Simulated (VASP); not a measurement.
# PbS (Fm-3m) in VASP: further runs, part 2 of 2

VASP 6.6.1.

### 6 Single point, HSE06

Contents of POSCAR:

```
PbS
1.0
    0.0000000000      2.9872326911      2.9872326911
    2.9872326911      0.0000000000      2.9872326911
    2.9872326911      2.9872326911      0.0000000000
Pb S
1 1
Direct
    0.0000000000      0.0000000000      0.0000000000
    0.5000000000      0.5000000000      0.5000000000
```

Contents of INCAR.step1:

```
PREC = Accurate
ENCUT = 400
EDIFF = 1E-5
ISMEAR = 0
SIGMA = 0.01
LREAL = False
LASPH = True
NELM = 120
ALGO = Normal
ISIF = 2
LWAVE = True
LCHARG = False
GGA = PE
NBANDS = 17
GGA_COMPAT = False
```

Contents of INCAR.step2:

```
PREC = Accurate
ENCUT = 400
EDIFF = 1E-6
ISMEAR = 0
SIGMA = 0.01
LREAL = False
LASPH = True
NELM = 120
ALGO = Normal
ISIF = 2
LWAVE = False
LCHARG = False
GGA = PE
LHFCALC = True
HFSCREEN = 0.2079
PRECFOCK = Normal
ISTART = 1
NBANDS = 17
GGA_COMPAT = False
```

Contents of KPOINTS:

```
Automatic mesh
0
Gamma
  4 4 4
```

Potentials or basis: VASP PAW PBE potentials, release 64 (Pb_d, S).

Launch:

```
$ cat potpaw_PBE.64/Pb_d/POTCAR potpaw_PBE.64/S/POTCAR > POTCAR
$ cp INCAR.step1 INCAR
$ mpirun -np 1 vasp_std > vasp.out
$ cp INCAR.step2 INCAR
$ mpirun -np 1 vasp_std > vasp.out
```

OUTCAR:

```text
PREC = Accurate
   ENCUT = 400
   EDIFF = 1E-6
   ISMEAR = 0
   LREAL = False
   LASPH = True
   NELM = 120
   ISIF = 2
   GGA = PE
   LHFCALC = True
   HFSCREEN = 0.2079
   PRECFOCK = Normal
   ISTART = 1

 ion  position               nearest neighbor table
   1  0.000  0.000  0.000-   2 2.99   2 2.99   2 2.99   2 2.99   2 2.99   2 2.99
   2  0.500  0.500  0.500-   1 2.99   1 2.99   1 2.99   1 2.99   1 2.99   1 2.99

  LATTYP: Found a face centered cubic cell.
 ALAT       =     5.9744653822

  Lattice vectors:

 A1 = (   0.0000000000,   2.9872326911,   2.9872326911)
 A2 = (   2.9872326911,   0.0000000000,   2.9872326911)
 A3 = (   2.9872326911,   2.9872326911,   0.0000000000)

Analysis of symmetry for initial positions (statically):
=====================================================================
 Subroutine PRICEL returns:
 Original cell was already a primitive cell.

 Routine SETGRP: Setting up the symmetry group for a
 face centered cubic supercell.

 Subroutine GETGRP returns: Found 48 space group operations
 (whereof 48 operations were pure point group operations)
 out of a pool of 48 trial point group operations.

The static configuration has the point symmetry O_h .

Analysis of symmetry for dynamics (positions and initial velocities):
=====================================================================
 Subroutine PRICEL returns:
 Original cell was already a primitive cell.

 Routine SETGRP: Setting up the symmetry group for a
 face centered cubic supercell.

 Subroutine GETGRP returns: Found 48 space group operations
 (whereof 48 operations were pure point group operations)
 out of a pool of 48 trial point group operations.

The dynamic configuration has the point symmetry O_h .

 Subroutine INISYM returns: Found 48 space group operations
 (whereof 48 operations are pure point group operations),
 and found     1 'primitive' translations

----------------------------------------------------------------------------------------

                                     Primitive cell

  volume of cell :      53.3135

  direct lattice vectors                    reciprocal lattice vectors
     0.000000000  2.987232691  2.987232691    -0.167378993  0.167378993  0.167378993
     2.987232691  0.000000000  2.987232691     0.167378993 -0.167378993  0.167378993
     2.987232691  2.987232691  0.000000000     0.167378993  0.167378993 -0.167378993

  length of vectors
     4.224584986  4.224584986  4.224584986     0.289908920  0.289908920  0.289908920

  position of ions in fractional coordinates (direct lattice)
     0.000000000  0.000000000  0.000000000
     0.500000000  0.500000000  0.500000000

  ion indices of the primitive-cell ions
   primitive index   ion index
                 1           1
                 2           2

----------------------------------------------------------------------------------------

 KPOINTS: Automatic mesh

Automatic generation of k-mesh.
 Grid dimensions read from file:
 generate k-points for:    4    4    4

[... 21 lines left out ...]
  0.250000  0.000000  0.000000      8.000000
  0.500000  0.000000  0.000000      4.000000
  0.250000  0.250000  0.000000      6.000000
  0.500000  0.250000  0.000000     24.000000
 -0.250000  0.250000  0.000000     12.000000
  0.500000  0.500000  0.000000      3.000000
 -0.250000  0.500000  0.250000      6.000000
   k-points           NKPTS =      8   k-points in BZ     NKDIM =     64   number of bands    NBANDS=     17
   number of dos      NEDOS =    301   number of ions     NIONS =      2
   total plane-waves  NPLWV =  21952
   dimension x,y,z NGX =    28 NGY =   28 NGZ =   28
   dimension x,y,z NGXF=    56 NGYF=   56 NGZF=   56
   ions per type =               1   1
   NGX,Y,Z   is equivalent  to a cutoff of  11.02, 11.02, 11.02 a.u.
   NGXF,Y,Z  is equivalent  to a cutoff of  22.04, 22.04, 22.04 a.u.
 SYSTEM =  unknown system
   PREC   = accura    normal or accurate (medium, high low for compatibility)
   ISTART =      1    job   : 0-new  1-cont  2-samecut
   ICHARG =      0    charge: 1-file 2-atom 10-const
   ISPIN  =      1    spin polarized calculation?
   LNONCOLLINEAR =      F non collinear calculations
   LSORBIT =      F    spin-orbit coupling
   LASPH  =      T    aspherical Exc in radial PAW
   ENCUT  =  400.0 eV  29.40 Ry    5.42 a.u.   6.89  6.89  6.89*2*pi/ulx,y,z
   NELM   =    120;   NELMIN=  2; NELMDL=  0     # of ELM steps
   EDIFF  = 0.1E-05   stopping-criterion for ELM
   LREAL  =      F    real-space projection
   EDIFFG = 0.1E-04   stopping-criterion for IOM
   NSW    =      0    number of steps for IOM
   IBRION =     -1    ionic relax: 0-MD 1-quasi-New 2-CG
   NFREE  =      0    steps in history (QN), initial steepest desc. (CG)
   ISIF   =      2    stress and relaxation
   ISYM   =      3    0-nonsym 1-usesym 2-fastsym
   POTIM  = 0.5000    time-step for ionic-motion
   TEBEG  =    0.0;   TEEND  =   0.0 temperature during run
   PSTRESS=    0.0 pullay stress
   NELECT =      20.0000    total number of electrons
   NUPDOWN=      -1.0000    fix difference up-down
   EMIN   =  10.00;   EMAX   =-10.00  energy-range for DOS
   EFERMI =   0.00;   METHOD = LEGACY
   ISMEAR =     0;   SIGMA  =   0.01  broadening in eV -4-tet -1-fermi 0-gaus
   EFERMI_NEDOS =   21; number of points for ismear=-14 and -15
   IALGO  =     38    algorithm
   IMIX   =      1    mixing-type and parameters
     AMIX     =   0.40;   BMIX     =  1.00
     AMIX_MAG =   1.60;   BMIX_MAG =  1.00
  volume/ion in A,a.u.               =      26.66       179.89
  Fermi-wavevector in a.u.,A,eV,Ry     =   1.180699  2.231197 18.967196  1.394050
  Thomas-Fermi vector in A             =   2.316986
   LORBIT       =      0    0 simple, 1 ext, 2 COOP (PROOUT), +10 PAW based schemes
   GGA     = PE    functional components
   LHFCALC =     T    Hartree Fock is set to
   PRECFOCK=normal    Normal, Fast or Accurate (Low or Medium for compatibility)
   ENCUT4O =  -1.0   cutoff for four orbital integrals eV
   NKREDX  =     1    reduce k-point grid by
   NKREDY  =     1    reduce k-point grid by
   NKREDZ  =     1    reduce k-point grid by
   AEXX    =    0.2500 exact exchange contribution
   HFSCREEN=    0.2079 screening length (either q_TF or 0.3 A-1)
   HFSCREENC=   0.2079 screening length for correlation (either q_TF or 0.3 A-1)
   ENCUTFOCK=  -1.0 apply spherical cutoff to Coloumb kernel
   IVDW    =     0    specifies the selected vdW correction
   LEPSILON=     F    determine dielectric tensor
   LRPA    =     F    only Hartree local field effects (RPA)
 non-spin polarized calculation
 Gauss-broadening in eV      SIGMA  =   0.01
  energy-cutoff  :      400.00
  volume of cell :       53.31
 maximum number of plane-waves:       982
  NGX = 24; NGY = 24; NGZ = 24

 number of electron      19.9999992 magnetization

 Free energy of the ion-electron system (eV)
  ---------------------------------------------------
  ext. energy  EPLUGINS =         0.00000000
  ---------------------------------------------------
  free energy    TOTEN  =       -10.39362300 eV

  energy without entropy =      -10.39362300  energy(sigma->0) =      -10.39362300

 E-fermi :   5.3215     XC(G=0):  -7.9658

 val. band max:        5.2241060343   @ k =   0.5000   0.0000   0.0000
 cond. band min:       6.1140408392   @ k =   0.5000   0.0000   0.0000
 fundamental gap:      0.8899348049
 Fermi energy:         5.3215442263

 k-point     1 :       0.0000    0.0000    0.0000
  band No.  band energies     occupation
      1     -13.3027      2.00000
      2     -13.3027      2.00000
      3     -13.3027      2.00000
      4     -13.2976      2.00000
      5     -13.2976      2.00000
      6      -9.6848      2.00000
[... 137 lines left out ...]
      4     -13.2877      2.00000
      5     -13.2471      2.00000
      6      -7.9430      2.00000
[... 9 lines left out ...]
     16      18.2163      0.00000
     17      18.6220      0.00000

------------------------ aborting loop because EDIFF is reached ----------------------------------------

  FORCE on cell =-STRESS in cart. coord.  units (eV):
  Direction    XX          YY          ZZ          XY          YZ          ZX
  --------------------------------------------------------------------------------------
  -------------------------------------------------------------------------------------
  Total       -0.0493200     -0.0493200     -0.0493200     -0.0000000      0.0000000      0.0000000
  in kB       -1.4821644     -1.4821644     -1.4821644     -0.0000000      0.0000000      0.0000000
  external PRESSURE =      -1.4821644 kB  Pullay stress =       0.0000000 kB

 VOLUME and BASIS-vectors are now :
 -----------------------------------------------------------------------------
  energy-cutoff  :      400.00
  volume of cell :       53.31
      direct lattice vectors                 reciprocal lattice vectors
     0.000000000  2.987232691  2.987232691    -0.167378993  0.167378993  0.167378993
     2.987232691  0.000000000  2.987232691     0.167378993 -0.167378993  0.167378993
     2.987232691  2.987232691  0.000000000     0.167378993  0.167378993 -0.167378993

 POSITION                                       TOTAL-FORCE (eV/Angst)
 -----------------------------------------------------------------------------------
      0.00000      0.00000      0.00000        -0.000000     -0.000000      0.000000
      2.98723      2.98723      2.98723         0.000000      0.000000     -0.000000
 -----------------------------------------------------------------------------------
    total drift:                                0.000001     -0.000000      0.000001

  FREE ENERGIE OF THE ION-ELECTRON SYSTEM (eV)
  ---------------------------------------------------
  free  energy   TOTEN  =       -10.3936230011 eV

  energy  without entropy=      -10.3936230011  energy(sigma->0) =      -10.39362300
```

It took 8.9 min on 1 thread of Intel Xeon 6975P-C, shared host; peak memory 0.27 GiB.

Results:

```yaml
Free_energy: -10.3936 eV
Pressure: -0.1 GPa
Band_gap_on_the_k_mesh: 0.89 eV, direct
```

Caveat: the k points lie up to 0.46 Å⁻¹ apart; the PAW data sets were made with another functional, which shifts forces and pressure a little; spin-orbit coupling is left out, which moves the levels of the heavy elements.

### 7 Overview

```tsv
level	potentials or basis	k mesh	cutoff (eV)	grid for exact exchange (PRECFOCK)	screening parameter	gap on the mesh (eV)	pressure (GPa)
PBE	VASP PAW PBE potentials, release 64 (Pb_d, S)	4 × 4 × 4	500	-	-	0.44	0.9
LDA	VASP PAW LDA potentials, release 64 (Pb_d, S)	4 × 4 × 4	500	-	-	0.28	-3.6
r2SCAN	VASP PAW PBE potentials, release 64 (Pb_d, S)	4 × 4 × 4	550	-	-	0.70	0.1
PBE	VASP PAW PBE potentials, release 64 (Pb_d, S)	8 × 8 × 8	500	-	-	0.44	0.9
HSE06	VASP PAW PBE potentials, release 64 (Pb_d, S)	4 × 4 × 4	400	Normal	0.2079 1/Å	0.89	-0.1
```

Alike in all rows: task single point; no spin polarisation; cell as given; smearing gaussian 0.01 eV.

Caveats: some runs use coarse meshes; spin-orbit coupling is left out, which moves the levels of the heavy elements; the PAW data sets were made with another functional, which shifts forces and pressure a little (some runs).

Absolute energies hang on the potentials; compare differences alone.
